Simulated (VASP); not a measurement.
# BH3: single point with PBE

Crystal: BH3.

```
CELL_PARAMETERS angstrom
2.27969 0.00000 0.00000
1.13984 -3.67314 0.00000
0.00000 0.00000 -5.72525
ATOMIC_POSITIONS crystal
B 0.74400 0.51200 0.75000
B 0.25600 0.48800 0.25000
H 0.42620 0.14760 0.75000
H 0.57380 0.85240 0.25000
H 0.13450 0.73100 0.93800
H 0.86550 0.26900 0.43800
H 0.86550 0.26900 0.06200
H 0.13450 0.73100 0.56200
```

```
Program                 : VASP 6.6.1
Task                    : single point
Functional              : PBE
Potentials or basis     : VASP PAW PBE potentials, release 64 (B, H)
Cutoff                  : 420 eV
k mesh                  : 10 × 10 × 4
Occupations             : fermi-dirac, width 0.0798 eV
Spin                    : no spin polarisation
Dipole correction       : no
k mesh for the DOS      : 15 × 15 × 6
Charge                  : -1
Occupations for the DOS : tetrahedron
Further INCAR settings  : ALGO = Normal; EDIFF = 1e-06; NBANDS = 16; NELECT = 13.0
```

```
Valence electrons inside the program's atomic spheres : B 1.52; H 0.48, 0.49 (each value once)
```

Levels at points of the mesh, in eV from the Fermi level:
```csv
k point,band 4,band 5,band 6,band 7,band 8,band 9
"(0.00, 0.00, 0.00)",-5.61,-3.28,-1.51,-0.09,2.19,2.78
"(0.00, 0.00, 0.50)",-4.99,-4.72,-4.72,0.58,0.58,4.72
```

It took 2 min on 1 thread of Intel(R) Xeon(R) Processor (Emerald Rapids), with other jobs on the host, peak memory 0.23 GiB.

Caveat: the cell carries a net charge on a neutralising background, which shifts energy and pressure; the cell is charged against a uniform background, so pressure and absolute levels hang on convention; an odd number of electrons without spin polarisation forces a metal; a magnetic or distorted state may lie lower.
